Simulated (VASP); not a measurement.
# MgO (Fm-3m) in VASP: single point with r2SCAN

Aim: the single point of MgO with r2SCAN.

Program: VASP 6.6.1. These are calculated values, not measurements. Logs are shortened: lines on timing, memory, paths and dates and some standing lists are left out, and cuts for length are marked.

### Step 1. The cell of the first run

Symmetry: Fm-3m, No. 225, cubic system. Conventional cell: a = 4.254 Å, b = 4.254 Å, c = 4.254 Å, α = 90.00°, β = 90.00°, γ = 90.00°. Mg (site symmetry m-3m) has 6 O at 2.13 Å within 2.8 Å. Within 2.8 Å of O (site symmetry m-3m) lie 6 Mg at 2.13 Å.

### Step 2. Single point, r2SCAN

POSCAR

```
MgO
1.0
    1.5040141100      0.8683429513      2.4560874395
   -1.5040141100      0.8683429513      2.4560874395
    0.0000000000     -1.7366859026      2.4560874395
Mg O
1 1
Direct
    0.0000000000      0.0000000000      0.0000000000
    0.5000000000      0.5000000000      0.5000000000
```

INCAR.step1

```
SYSTEM = MgO
PREC     = Accurate       ! precision mode
ENCUT    = 520            ! plane-wave cutoff, eV
ISMEAR   = 0              ! smearing method
SIGMA    = 0.02           ! smearing width, eV
LREAL    = .False.        ! projectors in reciprocal space
LASPH    = .True.         ! aspherical terms in the spheres
NELM     = 60             ! most SCF steps
NBANDS   = 11             ! bands
GGA      = PE             ! functional
ALGO     = Normal         ! electronic algorithm
EDIFF    = 1E-4           ! SCF threshold, eV
LWAVE    = .True.         ! write WAVECAR
LCHARG   = .False.        ! write CHGCAR
```

INCAR.step2

```
SYSTEM = MgO
PREC     = Accurate       ! precision mode
ENCUT    = 520            ! plane-wave cutoff, eV
EDIFF    = 1E-7           ! SCF threshold, eV
ISMEAR   = 0              ! smearing method
SIGMA    = 0.02           ! smearing width, eV
LREAL    = .False.        ! projectors in reciprocal space
LASPH    = .True.         ! aspherical terms in the spheres
NELM     = 60             ! most SCF steps
ALGO     = Normal         ! electronic algorithm
ISIF     = 2              ! what is computed and relaxed
LWAVE    = .False.        ! write WAVECAR
LCHARG   = .False.        ! write CHGCAR
METAGGA  = R2SCAN         ! meta-GGA
LMIXTAU  = .True.       
NBANDS   = 11             ! bands
ISTART   = 1
```

KPOINTS

```
Automatic mesh
0
Gamma
  10 10 10
  0 0 0
```

Potentials or basis: VASP PAW PBE potentials, release 64 (Mg, O).

Started as:

```sh
> cat potpaw_PBE.64/Mg/POTCAR potpaw_PBE.64/O/POTCAR > POTCAR
> cp INCAR.step1 INCAR
> mpirun -np 1 vasp_std > vasp.out
> cp INCAR.step2 INCAR
> mpirun -np 1 vasp_std > vasp.out
```

OUTCAR:

```text
SYSTEM = MgO
   PREC = Accurate
   ENCUT = 520
   EDIFF = 1E-7
   ISMEAR = 0
   LREAL = .False.
   LASPH = .True.
   NELM = 60
   ISIF = 2
   METAGGA = R2SCAN
   ISTART = 1

 ion  position               nearest neighbor table
   1  0.000  0.000  0.000-   2 2.13   2 2.13   2 2.13   2 2.13   2 2.13   2 2.13
   2  0.500  0.500  0.500-   1 2.13   1 2.13   1 2.13   1 2.13   1 2.13   1 2.13

  LATTYP: Found a trigonal (rhomboedric) cell.
 ALAT       =     3.0080630703
 COS(alpha) =     0.5000115855

  Lattice vectors:

 A1 = (   1.5040141100,   0.8683429513,   2.4560874395)
 A2 = (  -1.5040141100,   0.8683429513,   2.4560874395)
 A3 = (   0.0000000000,  -1.7366859026,   2.4560874395)

Analysis of symmetry for initial positions (statically):
=====================================================================
 Subroutine PRICEL returns:
 Original cell was already a primitive cell.

 Routine SETGRP: Setting up the symmetry group for a
 trigonal (rhombohedral) supercell.

 Subroutine GETGRP returns: Found 12 space group operations
 (whereof 12 operations were pure point group operations)
 out of a pool of 12 trial point group operations.

The static configuration has the point symmetry D_3d.

Analysis of symmetry for dynamics (positions and initial velocities):
=====================================================================
 Subroutine PRICEL returns:
 Original cell was already a primitive cell.

 Routine SETGRP: Setting up the symmetry group for a
 trigonal (rhombohedral) supercell.

 Subroutine GETGRP returns: Found 12 space group operations
 (whereof 12 operations were pure point group operations)
 out of a pool of 12 trial point group operations.

The dynamic configuration has the point symmetry D_3d.

 Subroutine INISYM returns: Found 12 space group operations
 (whereof 12 operations are pure point group operations),
 and found     1 'primitive' translations

----------------------------------------------------------------------------------------

                                     Primitive cell

  volume of cell :      19.2459

  direct lattice vectors                    reciprocal lattice vectors
     1.504014110  0.868342951  2.456087440     0.332443690  0.191936454  0.135717209
    -1.504014110  0.868342951  2.456087440    -0.332443690  0.191936454  0.135717209
     0.000000000 -1.736685903  2.456087440     0.000000000 -0.383872907  0.135717209

  length of vectors
     3.008063070  3.008063070  3.008063070     0.407157918  0.407157918  0.407157918

[... 83 lines left out ...]
   NSW    =      0    number of steps for IOM
   IBRION =     -1    ionic relax: 0-MD 1-quasi-New 2-CG
   NFREE  =      0    steps in history (QN), initial steepest desc. (CG)
   ISIF   =      2    stress and relaxation
   ISYM   =      2    0-nonsym 1-usesym 2-fastsym
   POTIM  = 0.5000    time-step for ionic-motion
   TEBEG  =    0.0;   TEEND  =   0.0 temperature during run
   PSTRESS=    0.0 pullay stress
   NELECT =       8.0000    total number of electrons
   NUPDOWN=      -1.0000    fix difference up-down
   EMIN   =  10.00;   EMAX   =-10.00  energy-range for DOS
   EFERMI =   0.00;   METHOD = LEGACY
   ISMEAR =     0;   SIGMA  =   0.02  broadening in eV -4-tet -1-fermi 0-gaus
   EFERMI_NEDOS =   21; number of points for ismear=-14 and -15
   IALGO  =     38    algorithm
   IMIX   =      4    mixing-type and parameters
     AMIX     =   0.40;   BMIX     =  1.00
     AMIX_MAG =   1.60;   BMIX_MAG =  1.00
  volume/ion in A,a.u.               =       9.62        64.94
  Fermi-wavevector in a.u.,A,eV,Ry     =   1.221777  2.308824 20.309959  1.492740
  Thomas-Fermi vector in A             =   2.356948
   LORBIT       =      0    0 simple, 1 ext, 2 COOP (PROOUT), +10 PAW based schemes
   METAGGA = R2SCAN    functional components
   LHFCALC =     F    Hartree Fock is set to
   AEXX    =    0.0000 exact exchange contribution
   IVDW    =     0    specifies the selected vdW correction
   LEPSILON=     F    determine dielectric tensor
   LRPA    =     F    only Hartree local field effects (RPA)
 non-spin polarized calculation
 Gauss-broadening in eV      SIGMA  =   0.02
  energy-cutoff  :      520.00
  volume of cell :       19.25
 maximum number of plane-waves:       534
 NGX is ok and might be reduce to    24
   NGX = 11   NGY = 11   NGZ = 11

 number of electron       8.0000004 magnetization

 Free energy of the ion-electron system (eV)
  ---------------------------------------------------
  ext. energy  EPLUGINS =         0.00000000
  ---------------------------------------------------
  free energy    TOTEN  =       -16.14562198 eV

  energy without entropy =      -16.14562198  energy(sigma->0) =      -16.14562198

 E-fermi :   2.6471     XC(G=0): -11.4429

 val. band max:        2.5615026464   @ k =   0.0000   0.0000   0.0000
 cond. band min:       7.8700771685   @ k =   0.0000   0.0000   0.0000
 fundamental gap:      5.3085745221
 Fermi energy:         2.6470740411

 k-point     1 :       0.0000    0.0000    0.0000
  band No.  band energies     occupation
      1     -15.4902      2.00000
      2       2.5614      2.00000
      3       2.5615      2.00000
      4       2.5615      2.00000
      5       7.8701      0.00000
      6      19.2183      0.00000
      7      19.2188      0.00000
      8      19.2188      0.00000
      9      23.2797      0.00000
     10      25.0155      0.00000
     11      25.0155      0.00000
[... 309 lines left out ...]
 k-point    24 :       0.5000    0.4000    0.5000
  band No.  band energies     occupation
      1     -14.2943      2.00000
      2      -1.7490      2.00000
      3       1.6026      2.00000
      4       1.8496      2.00000
      5      11.6221      0.00000
      6      15.8817      0.00000
      7      18.6522      0.00000
      8      19.9386      0.00000
      9      24.7414      0.00000
     10      26.0822      0.00000
     11      26.4439      0.00000

 [... further k-points ...]
[... 5 lines left out ...]
  --------------------------------------------------------------------------------------
  -------------------------------------------------------------------------------------
  Total       -0.7906211     -0.7906211     -0.7913020      0.0000000      0.0000000      0.0000000
  in kB      -65.8174030    -65.8174030    -65.8740862      0.0000000      0.0000000      0.0000000
  external PRESSURE =     -65.8362974 kB  Pullay stress =       0.0000000 kB

 VOLUME and BASIS-vectors are now :
 -----------------------------------------------------------------------------
  energy-cutoff  :      520.00
  volume of cell :       19.25
      direct lattice vectors                 reciprocal lattice vectors
     1.504014110  0.868342951  2.456087440     0.332443690  0.191936454  0.135717209
    -1.504014110  0.868342951  2.456087440    -0.332443690  0.191936454  0.135717209
     0.000000000 -1.736685903  2.456087440     0.000000000 -0.383872907  0.135717209

 POSITION                                       TOTAL-FORCE (eV/Angst)
 -----------------------------------------------------------------------------------
      0.00000      0.00000      0.00000         0.000000      0.000000     -0.000000
      0.00000      0.00000      3.68413         0.000000     -0.000000      0.000000
 -----------------------------------------------------------------------------------
    total drift:                               -0.000000      0.000000     -0.000000

  FREE ENERGIE OF THE ION-ELECTRON SYSTEM (eV)
  ---------------------------------------------------
  free  energy   TOTEN  =       -16.1456219815 eV

  energy  without entropy=      -16.1456219815  energy(sigma->0) =      -16.14562198
```

OUTCAR.step1:

```text
SYSTEM = MgO
   PREC = Accurate
   ENCUT = 520
   ISMEAR = 0
   LREAL = .False.
   LASPH = .True.
[... 559 lines left out ...]
      0.00000      0.00000      0.00000        -0.000000     -0.000000     -0.000000
      0.00000      0.00000      3.68413         0.000000      0.000000      0.000000
 -----------------------------------------------------------------------------------
    total drift:                               -0.000000      0.000000     -0.000000

  FREE ENERGIE OF THE ION-ELECTRON SYSTEM (eV)
  ---------------------------------------------------
  free  energy   TOTEN  =       -11.9116660781 eV

  energy  without entropy=      -11.9116660781  energy(sigma->0) =      -11.91166608
```

It took 82 s on 1 thread of AMD EPYC 7R13 (Zen 3), shared host; peak memory 0.13 GiB.

What came out:

- Free energy: -16.1456 eV
- Pressure: -6.6 GPa
- Band gap on the k mesh: 5.31 eV, direct

Levels at points of the mesh, in eV from the valence-band top:
```tsv
k point	band 1	band 2	band 3	band 4	band 5	band 6	band 7	band 8
(0.00, 0.00, 0.00)	-18.05	0.00	0.00	0.00	5.31	16.66	16.66	16.66
(0.50, 0.00, 0.00)	-16.88	-4.48	-0.64	-0.64	8.60	13.45	17.11	17.11
(0.50, 0.50, 0.50)	-16.88	-4.48	-0.64	-0.64	8.60	13.45	17.11	17.11
(0.50, 0.50, 0.00)	-16.64	-3.98	-1.33	-1.33	9.99	10.73	13.96	19.90
```

Caveat: the PAW data sets were made with another functional, which shifts forces and pressure a little. r2SCAN opens gaps a little over a GGA but as a rule still falls short of measured ones.
